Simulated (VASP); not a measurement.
# FePt (P4/mmm) in VASP: single point with PBE

Aim: the single point of FePt with PBE.

Everything below comes from runs of VASP 6.6.1. Logs are shortened: lines on timing, memory, paths and dates and some standing lists are left out, and cuts for length are marked.

## Step 1: The cell of the first run

Symmetry: P4/mmm, No. 123, tetragonal system. The conventional cell has a = 2.618 Å, b = 2.618 Å, c = 3.600 Å, α = 90.00°, β = 90.00°, γ = 90.00°. Within 3.4 Å of Fe (site symmetry 4/mmm) lie 8 Pt at 2.58 Å and 4 Fe at 2.62 Å. Pt (site symmetry 4/mmm) has 8 Fe at 2.58 Å and 4 Pt at 2.62 Å within 3.4 Å.

## Step 2: Single point, PBE, collinear spin, ferromagnetic start (12.34 Å³/atom)

INCAR

```
PREC = Accurate
ENCUT = 520
EDIFF = 1E-7
ISMEAR = 0
SIGMA = 0.1
LREAL = False
LASPH = True
NELM = 150
ALGO = Normal
ISIF = 2
LWAVE = False
LCHARG = True
ISPIN = 2
MAGMOM = 3.28 0.42
LORBIT = 11
LMAXMIX = 4
GGA = PE
LELF = True
LVHAR = True
NBANDS = 20
```

KPOINTS

```
Automatic mesh
0
Gamma
  20 20 14
```

POSCAR

```
FePt
1.0
    2.6182046827      0.0000000000      0.0000000000
    0.0000000000      2.6182046827      0.0000000000
    0.0000000000      0.0000000000      3.6000327986
Fe Pt
1 1
Direct
    0.5000000000      0.5000000000      0.5000000000
    0.0000000000      0.0000000000      0.0000000000
```

Potentials or basis: VASP PAW PBE potentials, release 64 (Fe, Pt).

Command:

```bash
$ cat potpaw_PBE.64/Fe/POTCAR potpaw_PBE.64/Pt/POTCAR > POTCAR
$ mpirun -np 1 vasp_std > vasp.out
```

OUTCAR:

```text
PREC = Accurate
   ENCUT = 520
   EDIFF = 1E-7
   ISMEAR = 0
   LREAL = False
   LASPH = True
   NELM = 150
   ISIF = 2
   ISPIN = 2
   LORBIT = 11
   GGA = PE

 ion  position               nearest neighbor table
   1  0.500  0.500  0.500-   2 2.58   2 2.58   2 2.58   2 2.58   2 2.58   2 2.58   2 2.58   2 2.58

   2  0.000  0.000  0.000-   1 2.58   1 2.58   1 2.58   1 2.58   1 2.58   1 2.58   1 2.58   1 2.58

  LATTYP: Found a simple tetragonal cell.
 ALAT       =     2.6182046827
 C/A-ratio  =     1.3750005194

  Lattice vectors:

 A1 = (   2.6182046827,   0.0000000000,   0.0000000000)
 A2 = (   0.0000000000,   2.6182046827,   0.0000000000)
 A3 = (   0.0000000000,   0.0000000000,   3.6000327986)

Analysis of symmetry for initial positions (statically):
=====================================================================
 Subroutine PRICEL returns:
 Original cell was already a primitive cell.

 Routine SETGRP: Setting up the symmetry group for a
 simple tetragonal supercell.

 Subroutine GETGRP returns: Found 16 space group operations
 (whereof 16 operations were pure point group operations)
 out of a pool of 16 trial point group operations.

The static configuration has the point symmetry D_4h.

Analysis of symmetry for dynamics (positions and initial velocities):
=====================================================================
 Subroutine PRICEL returns:
 Original cell was already a primitive cell.

 Routine SETGRP: Setting up the symmetry group for a
 simple tetragonal supercell.

 Subroutine GETGRP returns: Found 16 space group operations
 (whereof 16 operations were pure point group operations)
 out of a pool of 16 trial point group operations.

The dynamic configuration has the point symmetry D_4h.

Analysis of structural, dynamic, and magnetic symmetry:
=====================================================================
 Subroutine PRICEL returns:
 Original cell was already a primitive cell.

 Routine SETGRP: Setting up the symmetry group for a
 simple tetragonal supercell.

 Subroutine GETGRP returns: Found 16 space group operations
 (whereof 16 operations were pure point group operations)
 out of a pool of 16 trial point group operations.

The overall configuration has the point symmetry D_4h.

 Subroutine INISYM returns: Found 16 space group operations
 (whereof 16 operations are pure point group operations),
 and found     1 'primitive' translations

----------------------------------------------------------------------------------------

                                     Primitive cell

  volume of cell :      24.6782

  direct lattice vectors                    reciprocal lattice vectors
     2.618204683  0.000000000  0.000000000     0.381941109  0.000000000  0.000000000
     0.000000000  2.618204683  0.000000000     0.000000000  0.381941109  0.000000000
     0.000000000  0.000000000  3.600032799     0.000000000  0.000000000  0.277775247

  length of vectors
     2.618204683  2.618204683  3.600032799     0.381941109  0.381941109  0.277775247

  position of ions in fractional coordinates (direct lattice)
     0.500000000  0.500000000  0.500000000
     0.000000000  0.000000000  0.000000000

  ion indices of the primitive-cell ions
   primitive index   ion index
                 1           1
                 2           2

----------------------------------------------------------------------------------------

 KPOINTS: Automatic mesh

Automatic generation of k-mesh.
 Grid dimensions read from file:
 generate k-points for:   20   20   14

 Generating k-lattice:

  Cartesian coordinates                     Fractional coordinates (reciprocal lattice)
     0.019097055  0.000000000  0.000000000     0.050000000  0.000000000  0.000000000
     0.000000000  0.019097055  0.000000000     0.000000000  0.050000000  0.000000000
     0.000000000  0.000000000  0.019841089     0.000000000  0.000000000  0.071428571

  Length of vectors
     0.019097055  0.019097055  0.019841089

  Shift w.r.t. Gamma in fractional coordinates (k-lattice)
     0.000000000  0.000000000  0.000000000

 Subroutine IBZKPT returns following result:
 ===========================================

 Found    528 irreducible k-points:

 Following reciprocal coordinates:
            Coordinates               Weight
  0.000000  0.000000  0.000000      1.000000
  0.050000  0.000000  0.000000      4.000000
  0.100000  0.000000  0.000000      4.000000
  0.150000  0.000000  0.000000      4.000000
  0.200000  0.000000  0.000000      4.000000
  0.250000  0.000000  0.000000      4.000000
[... 16 lines left out ...]
  0.150000  0.100000  0.000000      8.000000
  0.200000  0.100000  0.000000      8.000000
 [... further k-points ...]
   k-points           NKPTS =    528   k-points in BZ     NKDIM =    528   number of bands    NBANDS=     20
   number of dos      NEDOS =    301   number of ions     NIONS =      2
   total plane-waves  NPLWV =  11200
   dimension x,y,z NGX =    20 NGY =   20 NGZ =   28
   dimension x,y,z NGXF=    40 NGYF=   40 NGZF=   56
   ions per type =               1   1
   NGX,Y,Z   is equivalent  to a cutoff of  12.70, 12.70, 12.93 a.u.
   NGXF,Y,Z  is equivalent  to a cutoff of  25.40, 25.40, 25.86 a.u.
 SYSTEM =  unknown system
   PREC   = accura    normal or accurate (medium, high low for compatibility)
   ISTART =      0    job   : 0-new  1-cont  2-samecut
   ICHARG =      2    charge: 1-file 2-atom 10-const
   ISPIN  =      2    spin polarized calculation?
   LNONCOLLINEAR =      F non collinear calculations
   LSORBIT =      F    spin-orbit coupling
   LASPH  =      T    aspherical Exc in radial PAW
   ENCUT  =  520.0 eV  38.22 Ry    6.18 a.u.   4.87  4.87  6.69*2*pi/ulx,y,z
   NELM   =    150;   NELMIN=  2; NELMDL= -5     # of ELM steps
   EDIFF  = 0.1E-06   stopping-criterion for ELM
   LREAL  =      F    real-space projection
   EDIFFG = 0.1E-05   stopping-criterion for IOM
   NSW    =      0    number of steps for IOM
   IBRION =     -1    ionic relax: 0-MD 1-quasi-New 2-CG
   NFREE  =      0    steps in history (QN), initial steepest desc. (CG)
   ISIF   =      2    stress and relaxation
   ISYM   =      2    0-nonsym 1-usesym 2-fastsym
   POTIM  = 0.5000    time-step for ionic-motion
   TEBEG  =    0.0;   TEEND  =   0.0 temperature during run
   PSTRESS=    0.0 pullay stress
   NELECT =      18.0000    total number of electrons
   NUPDOWN=      -1.0000    fix difference up-down
   EMIN   =  10.00;   EMAX   =-10.00  energy-range for DOS
   EFERMI =   0.00;   METHOD = LEGACY
   ISMEAR =     0;   SIGMA  =   0.10  broadening in eV -4-tet -1-fermi 0-gaus
   EFERMI_NEDOS =   21; number of points for ismear=-14 and -15
   IALGO  =     38    algorithm
   IMIX   =      4    mixing-type and parameters
     AMIX     =   0.40;   BMIX     =  1.00
     AMIX_MAG =   1.60;   BMIX_MAG =  1.00
  volume/ion in A,a.u.               =      12.34        83.27
  Fermi-wavevector in a.u.,A,eV,Ry     =   1.473650  2.784795 29.547029  2.171645
  Thomas-Fermi vector in A             =   2.588518
   LORBIT       =     11    0 simple, 1 ext, 2 COOP (PROOUT), +10 PAW based schemes
   GGA     = PE    functional components
   LHFCALC =     F    Hartree Fock is set to
   AEXX    =    0.0000 exact exchange contribution
   IVDW    =     0    specifies the selected vdW correction
   LEPSILON=     F    determine dielectric tensor
   LRPA    =     F    only Hartree local field effects (RPA)
 spin polarized calculation
 Gauss-broadening in eV      SIGMA  =   0.10
  energy-cutoff  :      520.00
  volume of cell :       24.68
 maximum number of plane-waves:       684
 NGX is ok and might be reduce to    20

 number of electron      18.0000000 magnetization       3.0820410

 Free energy of the ion-electron system (eV)
  ---------------------------------------------------
  ext. energy  EPLUGINS =         0.00000000
  ---------------------------------------------------
  free energy    TOTEN  =       -14.48831175 eV

  energy without entropy =      -14.48227955  energy(sigma->0) =      -14.48529565

 E-fermi :  10.3289     XC(G=0): -13.7144

 val. band max:       10.3287087667   @ k =   0.5000   0.1500   0.0714
 cond. band min:      10.3294440048   @ k =   0.3000   0.2000   0.2143
 fundamental gap:      0.0007352381
 Fermi energy:        10.3288651148

 spin component 1

 k-point     1 :       0.0000    0.0000    0.0000
  band No.  band energies     occupation
      1      -0.1890      1.00000
      2       3.0806      1.00000
      3       3.1899      1.00000
      4       6.6178      1.00000
      5       6.6178      1.00000
      6       7.2967      1.00000
[... 12 lines left out ...]
     19      32.7481      0.00000
     20      32.7481      0.00000

 k-point     2 :       0.0500    0.0000    0.0000
  band No.  band energies     occupation
      1      -0.1150      1.00000
      2       3.1232      1.00000
      3       3.2418      1.00000
      4       6.5795      1.00000
      5       6.6402      1.00000
      6       7.3179      1.00000
[... 12 lines left out ...]
     19      32.7569      0.00000
     20      32.8865      0.00000

 k-point     3 :       0.1000    0.0000    0.0000
  band No.  band energies     occupation
      1       0.1021      1.00000
      2       3.2273      1.00000
      3       3.4169      1.00000
      4       6.4664      1.00000
      5       6.7069      1.00000
      6       7.3747      1.00000
[... 12 lines left out ...]
     19      33.2956      0.00000
     20      33.3455      0.00000

 k-point     4 :       0.1500    0.0000    0.0000
  band No.  band energies     occupation
      1       0.4475      1.00000
      2       3.3758      1.00000
      3       3.7189      1.00000
      4       6.2835      1.00000
      5       6.8162      1.00000
      6       7.4435      1.00000
[... 429 lines left out ...]
 k-point    23 :       0.1500    0.1000    0.0000
  band No.  band energies     occupation
      1       0.7355      1.00000
      2       3.5982      1.00000
      3       3.8493      1.00000
      4       6.1208      1.00000
      5       6.8966      1.00000
      6       7.5567      1.00000
[... 12 lines left out ...]
     19      32.7014      0.00000
     20      34.2386      0.00000

 k-point    24 :       0.2000    0.1000    0.0000
  band No.  band energies     occupation
      1       1.1810      1.00000
      2       3.7902      1.00000
      3       4.2305      1.00000
      4       5.8897      1.00000
      5       6.9609      1.00000
      6       7.5423      1.00000
[... 12 lines left out ...]
     19      32.4203      0.00000
     20      34.2017      0.00000

 [... further k-points ...]

 spin component 2

 k-point     1 :       0.0000    0.0000    0.0000
  band No.  band energies     occupation
      1      -0.0452      1.00000
      2       3.5409      1.00000
      3       3.6027      1.00000
      4       7.6140      1.00000
      5       7.6140      1.00000
      6       9.2536      1.00000
[... 12 lines left out ...]
     19      32.8571      0.00000
     20      32.8571      0.00000

 k-point     2 :       0.0500    0.0000    0.0000
  band No.  band energies     occupation
      1       0.0292      1.00000
      2       3.5847      1.00000
      3       3.6549      1.00000
      4       7.5381      1.00000
      5       7.6357      1.00000
      6       9.2742      1.00000
[... 12 lines left out ...]
     19      32.9669      0.00000
     20      32.9963      0.00000

 k-point     3 :       0.1000    0.0000    0.0000
  band No.  band energies     occupation
      1       0.2476      1.00000
      2       3.6795      1.00000
      3       3.8440      1.00000
      4       7.3207      1.00000
      5       7.7001      1.00000
      6       9.3292      1.00000
[... 12 lines left out ...]
     19      33.4073      0.00000
     20      33.8432      0.00000

 k-point     4 :       0.1500    0.0000    0.0000
  band No.  band energies     occupation
      1       0.5951      1.00000
      2       3.8173      1.00000
      3       4.1664      1.00000
      4       6.9915      1.00000
      5       7.8048      1.00000
      6       9.0797      1.00000
[... 429 lines left out ...]
 k-point    23 :       0.1500    0.1000    0.0000
  band No.  band energies     occupation
      1       0.8866      1.00000
      2       4.0772      1.00000
      3       4.2670      1.00000
      4       6.9616      1.00000
      5       7.4920      1.00000
      6       8.7758      1.00000
[... 12 lines left out ...]
     19      33.0877      0.00000
     20      34.5374      0.00000

 k-point    24 :       0.2000    0.1000    0.0000
  band No.  band energies     occupation
      1       1.3362      1.00000
      2       4.2503      1.00000
      3       4.6859      1.00000
      4       6.5655      1.00000
      5       7.5249      1.00000
      6       8.4451      1.00000
[... 12 lines left out ...]
     19      32.6088      0.00000
     20      34.4943      0.00000

 [... further k-points ...]
[... 5 lines left out ...]
  --------------------------------------------------------------------------------------
  -------------------------------------------------------------------------------------
  Total        5.4102271      5.4102271      5.4098592      0.0000000      0.0000000     -0.0000000
  in kB      351.2468456    351.2468456    351.2229579      0.0000000      0.0000000     -0.0000000
  external PRESSURE =     351.2388830 kB  Pullay stress =       0.0000000 kB

 VOLUME and BASIS-vectors are now :
 -----------------------------------------------------------------------------
  energy-cutoff  :      520.00
  volume of cell :       24.68
      direct lattice vectors                 reciprocal lattice vectors
     2.618204683  0.000000000  0.000000000     0.381941109  0.000000000  0.000000000
     0.000000000  2.618204683  0.000000000     0.000000000  0.381941109  0.000000000
     0.000000000  0.000000000  3.600032799     0.000000000  0.000000000  0.277775247

 POSITION                                       TOTAL-FORCE (eV/Angst)
 -----------------------------------------------------------------------------------
      1.30910      1.30910      1.80002         0.000000      0.000000      0.000000
      0.00000      0.00000      0.00000         0.000000      0.000000      0.000000
 -----------------------------------------------------------------------------------
    total drift:                               -0.000000      0.000000      0.000000

  FREE ENERGIE OF THE ION-ELECTRON SYSTEM (eV)
  ---------------------------------------------------
  free  energy   TOTEN  =       -14.4883117487 eV

  energy  without entropy=      -14.4822795488  energy(sigma->0) =      -14.48529565

 total charge

# of ion       s       p       d       tot
------------------------------------------
    1        0.454   0.552   6.243   7.248
    2        0.779   0.816   8.139   9.734
--------------------------------------------------
tot          1.233   1.368  14.382  16.982

 magnetization (x)

# of ion       s       p       d       tot
------------------------------------------
    1        0.002  -0.006   2.717   2.714
    2       -0.025  -0.070   0.416   0.322
--------------------------------------------------
tot         -0.023  -0.076   3.134   3.035
```

Wall time 4.8 min (1 thread of Intel Xeon Platinum 8488C (Sapphire Rapids), shared host); peak memory 0.49 GiB.

Results:

```yaml
Free_energy: -14.4883 eV
Pressure: 35.1 GPa
Net_moment: 3.08 μB per cell
Site_moments: Fe +2.71; Pt +0.32 μB
Valence_electrons_inside_the_program's_atomic_spheres: Fe 7.25; Pt 9.73
```

Levels at points of the mesh, in eV from the Fermi level:
Spin up:
```csv
k point,band 7,band 8,band 9,band 10,band 11,band 12,band 13,band 14,band 15,band 16
"(0.00, 0.00, 0.00)",-2.00,-1.82,-0.34,-0.08,-0.08,2.31,11.09,12.53,12.53,17.41
"(0.50, 0.00, 0.00)",-3.07,-2.43,-1.99,-1.75,0.62,2.59,11.14,11.50,13.87,14.72
"(0.50, 0.50, 0.00)",-0.26,-0.13,-0.13,0.90,1.74,1.74,8.91,11.39,11.62,13.08
"(0.00, 0.00, 0.50)",-2.38,-2.38,-2.19,-2.19,-1.60,-0.81,16.18,16.48,17.31,17.31
"(0.50, 0.00, 0.50)",-0.89,-0.73,-0.68,-0.60,-0.26,-0.16,5.72,7.99,16.38,16.82
"(0.50, 0.50, 0.50)",-2.20,-1.93,-0.67,0.90,7.57,7.57,8.62,9.17,9.46,9.46
```
Spin down:
| k point | band 5 | band 6 | band 7 | band 8 | band 9 | band 10 | band 11 | band 12 |
| --- | --- | --- | --- | --- | --- | --- | --- | --- |
| (0.00, 0.00, 0.00) | -2.71 | -1.08 | -0.78 | 0.55 | 1.85 | 1.91 | 1.91 | 2.52 |
| (0.50, 0.00, 0.00) | -2.83 | -1.53 | -1.49 | -1.26 | 0.45 | 0.68 | 2.91 | 2.93 |
| (0.50, 0.50, 0.00) | 1.27 | 1.46 | 1.80 | 1.89 | 1.89 | 1.93 | 1.99 | 1.99 |
| (0.00, 0.00, 0.50) | -2.11 | -2.11 | -1.82 | -0.54 | -0.03 | 0.38 | 0.38 | 1.53 |
| (0.50, 0.00, 0.50) | -2.56 | -0.68 | -0.60 | -0.57 | 1.12 | 1.65 | 1.74 | 1.83 |
| (0.50, 0.50, 0.50) | -1.70 | -1.70 | -1.65 | 0.68 | 1.27 | 1.93 | 8.29 | 8.29 |

Caveat: the cell stands under pressure; spin-orbit coupling is left out, which moves the levels of the heavy elements.
